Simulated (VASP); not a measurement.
# MoS2 (P6_3/mmc) in VASP: electric field gradients with PBEsol

Aim: the electric field gradients of MoS2 with PBEsol.

Program: VASP 6.6.1. These are calculated values, not measurements. Logs are shortened: lines on timing, memory, paths and dates and some standing lists are left out, and cuts for length are marked.

## (1) The cell of the first run

It takes space group P6_3/mmc (No. 194, hexagonal). The conventional cell has a = 3.169 Å, b = 3.169 Å, c = 12.324 Å, α = 90.00°, β = 90.00°, γ = 120.00°. Mo (site symmetry -6m2) has 6 S at 2.41 Å and 6 Mo at 3.17 Å within 3.2 Å. S (site symmetry 3m) has 3 Mo at 2.41 Å and 7 S at 3.13 to 3.17 Å within 3.2 Å.

## (2) Electric field gradients, PBEsol, collinear spin

Contents of INCAR:

```
PREC = Accurate
ENCUT = 400
EDIFF = 1E-8
ISMEAR = -1
SIGMA = 0.02
LREAL = F
LASPH = T
NELM = 200
ALGO = Normal
ISIF = 2
LWAVE = F
LCHARG = F
ISPIN = 2
MAGMOM = 2 2 0 0 0 0
LORBIT = 11
LMAXMIX = 4
GGA = PS
LEFG = T
NBANDS = 39
GGA_COMPAT = F
```

Contents of KPOINTS:

```
regular mesh
0
Gamma
  14 14 3
```

Contents of POSCAR:

```
MoS2
1.0
    3.1690000000      0.0000000000      0.0000000000
   -1.5845000000      2.7444345046      0.0000000000
    0.0000000000      0.0000000000     12.3240000000
Mo S
2 4
Direct
    0.3333333333      0.6666666667      0.2500000000
    0.6666666667      0.3333333333      0.7500000000
    0.3333333333      0.6666666667      0.6230000000
    0.6666666667      0.3333333333      0.1230000000
    0.3333333333      0.6666666667      0.8770000000
    0.6666666667      0.3333333333      0.3770000000
```

Potentials or basis: VASP PAW PBE potentials, release 64 (Mo_sv, S).

Launch:

```
$ cat potpaw_PBE.64/Mo_sv/POTCAR potpaw_PBE.64/S/POTCAR > POTCAR
$ mpirun -np 1 vasp_std > vasp.out
```

OUTCAR:

```text
PREC = Accurate
   ENCUT = 400
   EDIFF = 1E-8
   ISMEAR = -1
   LREAL = F
   LASPH = T
   NELM = 200
   ISIF = 2
   ISPIN = 2
   LORBIT = 11
   GGA = PS

 ion  position               nearest neighbor table
   1  0.333  0.667  0.250-   4 2.41   6 2.41   4 2.41   6 2.41   4 2.41   6 2.41
   2  0.667  0.333  0.750-   3 2.41   5 2.41   3 2.41   5 2.41   3 2.41   5 2.41
   3  0.333  0.667  0.623-   2 2.41   2 2.41   2 2.41
   4  0.667  0.333  0.123-   1 2.41   1 2.41   1 2.41
   5  0.333  0.667  0.877-   2 2.41   2 2.41   2 2.41
   6  0.667  0.333  0.377-   1 2.41   1 2.41   1 2.41

  LATTYP: Found a hexagonal cell.
 ALAT       =     3.1690000000
 C/A-ratio  =     3.8889239508

  Lattice vectors:

 A1 = (   3.1690000000,   0.0000000000,   0.0000000000)
 A2 = (  -1.5845000000,   2.7444345046,   0.0000000000)
 A3 = (   0.0000000000,   0.0000000000,  12.3240000000)

Analysis of symmetry for initial positions (statically):
=====================================================================
 Subroutine PRICEL returns:
 Original cell was already a primitive cell.

 Routine SETGRP: Setting up the symmetry group for a
 hexagonal supercell.

 Subroutine GETGRP returns: Found 24 space group operations
 (whereof 12 operations were pure point group operations)
 out of a pool of 24 trial point group operations.

The static configuration has the point symmetry D_3d.
 The point group associated with its full space group is D_6h.

Analysis of symmetry for dynamics (positions and initial velocities):
=====================================================================
 Subroutine PRICEL returns:
 Original cell was already a primitive cell.

 Routine SETGRP: Setting up the symmetry group for a
 hexagonal supercell.

 Subroutine GETGRP returns: Found 24 space group operations
 (whereof 12 operations were pure point group operations)
 out of a pool of 24 trial point group operations.

The dynamic configuration has the point symmetry D_3d.
 The point group associated with its full space group is D_6h.

Analysis of structural, dynamic, and magnetic symmetry:
=====================================================================
 Subroutine PRICEL returns:
 Original cell was already a primitive cell.

 Routine SETGRP: Setting up the symmetry group for a
 hexagonal supercell.

 Subroutine GETGRP returns: Found 24 space group operations
 (whereof 12 operations were pure point group operations)
 out of a pool of 24 trial point group operations.

The overall configuration has the point symmetry D_3d.
 The point group associated with its full space group is D_6h.

 Subroutine INISYM returns: Found 24 space group operations
 (whereof 12 operations are pure point group operations),
 and found     1 'primitive' translations

----------------------------------------------------------------------------------------

                                     Primitive cell

  volume of cell :     107.1832

  direct lattice vectors                    reciprocal lattice vectors
     3.169000000  0.000000000  0.000000000     0.315556958  0.182186895  0.000000000
    -1.584500000  2.744434505  0.000000000     0.000000000  0.364373789  0.000000000
     0.000000000  0.000000000 12.324000000     0.000000000  0.000000000  0.081142486

  length of vectors
     3.169000000  3.169000000 12.324000000     0.364373789  0.364373789  0.081142486

  position of ions in fractional coordinates (direct lattice)
     0.333333333  0.666666667  0.250000000
     0.666666667  0.333333333  0.750000000
     0.333333333  0.666666667  0.623000000
     0.666666667  0.333333333  0.123000000
     0.333333333  0.666666667  0.877000000
     0.666666667  0.333333333  0.377000000

  ion indices of the primitive-cell ions
   primitive index   ion index
                 1           1
                 2           2
                 3           3
                 4           4
                 5           5
                 6           6
[... 98 lines left out ...]
   LHFCALC =     F    Hartree Fock is set to
   AEXX    =    0.0000 exact exchange contribution
   IVDW    =     0    specifies the selected vdW correction
   LEPSILON=     F    determine dielectric tensor
   LRPA    =     F    only Hartree local field effects (RPA)
 spin polarized calculation
  energy-cutoff  :      400.00
  volume of cell :      107.18
 maximum number of plane-waves:      1965
 NGX is ok and might be reduce to    24

 number of electron      52.0000000 magnetization       0.0000089

 Free energy of the ion-electron system (eV)
  ---------------------------------------------------
  ext. energy  EPLUGINS =         0.00000000
  ---------------------------------------------------
  free energy    TOTEN  =       -46.87565083 eV

  energy without entropy =      -46.87565083  energy(sigma->0) =      -46.87565083

 E-fermi :   7.8712     XC(G=0): -10.9948

 val. band max:        7.4107202635   @ k =   0.0000   0.0000   0.0000
 cond. band min:       8.2880134597   @ k =   0.2143   0.1429   0.0000
 fundamental gap:      0.8772931962
 Fermi energy:         7.8711890707

 spin component 1

 k-point     1 :       0.0000    0.0000    0.0000
  band No.  band energies     occupation
      1     -53.9987      1.00000
      2     -53.9987      1.00000
      3     -28.1886      1.00000
      4     -28.1880      1.00000
      5     -27.9588      1.00000
      6     -27.9588      1.00000
[... 973 lines left out ...]
     37      14.3949      0.00000
     38      15.3103      0.00000

 [... further k-points ...]

 spin component 2

 k-point     1 :       0.0000    0.0000    0.0000
  band No.  band energies     occupation
      1     -53.9987      1.00000
      2     -53.9987      1.00000
      3     -28.1886      1.00000
      4     -28.1880      1.00000
      5     -27.9588      1.00000
      6     -27.9588      1.00000
[... 973 lines left out ...]
     37      14.3949      0.00000
     38      15.3103      0.00000

 [... further k-points ...]

 [bands above 38 left out]

------------------------ aborting loop because EDIFF is reached ----------------------------------------

  FORCE on cell =-STRESS in cart. coord.  units (eV):
  Direction    XX          YY          ZZ          XY          YZ          ZX
  --------------------------------------------------------------------------------------
  -------------------------------------------------------------------------------------
  Total       -2.3546821     -2.3546821     -1.7480854      0.0000000      0.0000000      0.0000000
  in kB      -35.1978436    -35.1978436    -26.1304229      0.0000000      0.0000000      0.0000000
  external PRESSURE =     -32.1753700 kB  Pullay stress =       0.0000000 kB

 VOLUME and BASIS-vectors are now :
 -----------------------------------------------------------------------------
  energy-cutoff  :      400.00
  volume of cell :      107.18
      direct lattice vectors                 reciprocal lattice vectors
     3.169000000  0.000000000  0.000000000     0.315556958  0.182186895  0.000000000
    -1.584500000  2.744434505  0.000000000     0.000000000  0.364373789  0.000000000
     0.000000000  0.000000000 12.324000000     0.000000000  0.000000000  0.081142486

 POSITION                                       TOTAL-FORCE (eV/Angst)
 -----------------------------------------------------------------------------------
     -0.00000      1.82962      3.08100         0.000000      0.000000      0.000000
      1.58450      0.91481      9.24300        -0.000000     -0.000000      0.000000
     -0.00000      1.82962      7.67785         0.000000     -0.000000      0.309540
      1.58450      0.91481      1.51585        -0.000000      0.000000      0.309540
     -0.00000      1.82962     10.80815         0.000000     -0.000000     -0.309540
      1.58450      0.91481      4.64615        -0.000000      0.000000     -0.309540
 -----------------------------------------------------------------------------------
    total drift:                               -0.000000      0.000000     -0.000000

  FREE ENERGIE OF THE ION-ELECTRON SYSTEM (eV)
  ---------------------------------------------------
  free  energy   TOTEN  =       -46.8756508256 eV

  energy  without entropy=      -46.8756508255  energy(sigma->0) =      -46.87565083

 Electric field gradients (V/A^2)
---------------------------------------------------------------------
 ion       V_xx      V_yy      V_zz      V_xy      V_xz      V_yz
---------------------------------------------------------------------
   1      39.306    39.305   -78.611    -0.001     0.000    -0.000
   2      39.306    39.305   -78.611    -0.001    -0.000     0.000
   3      25.919    25.919   -51.838     0.000    -0.000     0.000
   4      25.919    25.919   -51.838     0.000     0.000    -0.000
   5      25.919    25.919   -51.838     0.000     0.000    -0.000
   6      25.919    25.919   -51.838     0.000    -0.000     0.000
---------------------------------------------------------------------

 Electric field gradients after diagonalization (V/A^2)
 (convention: |V_zz| > |V_xx| > |V_yy|)
----------------------------------------------------------------------
 ion       V_xx      V_yy      V_zz     asymmetry (V_yy - V_xx)/ V_zz
----------------------------------------------------------------------
   1      39.307    39.305   -78.611       0.000
   2      39.307    39.305   -78.611       0.000
   3      25.920    25.918   -51.838       0.000
   4      25.920    25.918   -51.838       0.000
   5      25.920    25.918   -51.838       0.000
   6      25.920    25.918   -51.838       0.000
----------------------------------------------------------------------

           NMR quadrupolar parameters

 Cq : quadrupolar parameter    Cq=e*Q*V_zz/h
 eta: asymmetry parameters     (V_yy - V_xx)/ V_zz
 Q  : nuclear electric quadrupole moment in mb (millibarn)
----------------------------------------------------------------------
 ion       Cq(MHz)       eta       Q (mb)
----------------------------------------------------------------------
   1      -0.190       0.000       1.000
   2      -0.190       0.000       1.000
   3      -0.125       0.000       1.000
   4      -0.125       0.000       1.000
   5      -0.125       0.000       1.000
   6      -0.125       0.000       1.000
----------------------------------------------------------------------

 total charge

# of ion       s       p       d       tot
------------------------------------------
    1        2.294   6.221   3.956  12.470
    2        2.294   6.221   3.956  12.470
    3        1.358   2.314   0.000   3.672
    4        1.358   2.314   0.000   3.672
    5        1.358   2.314   0.000   3.672
    6        1.358   2.314   0.000   3.672
--------------------------------------------------
tot         10.020  21.697   7.912  39.629

 magnetization (x)

# of ion       s       p       d       tot
------------------------------------------
    1       -0.000  -0.000  -0.000  -0.000
    2       -0.000  -0.000  -0.000  -0.000
    3       -0.000   0.000   0.000   0.000
    4       -0.000   0.000   0.000   0.000
    5       -0.000   0.000   0.000   0.000
    6       -0.000   0.000   0.000   0.000
--------------------------------------------------
tot         -0.000   0.000  -0.000  -0.000
```

It took 10 min on 1 thread of Intel Xeon 8259CL, shared host; peak memory 0.35 GiB.

What came out:

```
Free energy                                           : -46.8757 eV
Pressure                                              : -3.2 GPa
Largest force                                         : 0.310 eV/Å
Band gap on the k mesh                                : 0.88 eV (least direct gap 1.76 eV)
Net moment                                            : 0.00 μB per cell
Largest electric field gradient by atom               : Mo -78.6; S -51.8 V/Å²
Valence electrons inside the program's atomic spheres : Mo 12.47; S 3.67
```

Forces on the atoms (eV/Å):
```
Mo   0.000  0.000  0.000
Mo   0.000  0.000  0.000
S    0.000  0.000  0.310
S    0.000  0.000  0.310
S    0.000  0.000 -0.310
S    0.000  0.000 -0.310
```

Electric field gradients, principal values (V/Å²):
```csv
atom,least,middle,greatest (by size)
1 Mo,39.305,39.307,-78.611
2 Mo,39.305,39.307,-78.611
3 S,25.918,25.920,-51.838
4 S,25.918,25.920,-51.838
5 S,25.918,25.920,-51.838
6 S,25.918,25.920,-51.838
```

Caveat: the cell stands under tension; without QUAD_EFG the Cq values of the log hold for a quadrupole moment of 1 mb, not for the nuclei; the PAW data sets were made with another functional, which shifts forces and pressure a little; this functional lacks dispersion, which binds layers or chains, so the pressure and a relaxed spacing across them are unreliable. As with any semilocal functional, this PBEsol gap is likely too small.
